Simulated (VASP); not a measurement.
**RbZnBr3: single point with PBE**

The system is RbZnBr3.

```
Rb Zn Br
1.0
     5.38385    0.00000    0.00000
     0.00000    5.38385    0.00000
     0.00000    0.00000    5.38385
Rb Zn Br
1 1 3
Direct
  0.00000 0.00000 0.00000
  0.50000 0.50000 0.50000
  0.50000 0.50000 0.00000
  0.50000 0.00000 0.50000
  0.00000 0.50000 0.50000
```

```json
{
 "Program": "VASP 6.6.1",
 "Task": "single point",
 "Functional": "PBE",
 "Potentials or basis": "VASP PAW PBE potentials, release 64 (Rb_sv, Zn, Br)",
 "Cutoff": "500 eV",
 "k mesh": "4 × 4 × 4",
 "Occupations": "gaussian, width 0.05 eV",
 "Spin": "no spin polarisation"
}
```

- Pressure: -0.8 GPa
- Band gap on the k mesh: 0.06 eV (least direct gap 0.49 eV)

Levels at points of the mesh, in eV from the valence-band top:
| k point | band 19 | band 20 | band 21 | band 22 | band 23 | band 24 |
| --- | --- | --- | --- | --- | --- | --- |
| (0.00, 0.00, 0.00) | -0.43 | -0.43 | -0.43 | 0.06 | 4.62 | 6.08 |
| (0.50, 0.00, 0.00) | -0.96 | -0.61 | -0.61 | 3.02 | 6.38 | 6.79 |
| (0.50, 0.50, 0.00) | -1.07 | -0.34 | -0.02 | 4.65 | 5.99 | 5.99 |
| (0.50, 0.50, 0.50) | 0.00 | 0.00 | 0.00 | 5.09 | 5.09 | 5.09 |

It took 29 s on 1 thread of Intel(R) Xeon(R) Platinum 8375C CPU @ 2.90GHz (Ice Lake), on a shared host, peak memory 0.25 GiB.

Caveat: semilocal functionals underestimate gaps, and a narrow one can read as zero. A k mesh can miss the band edges.
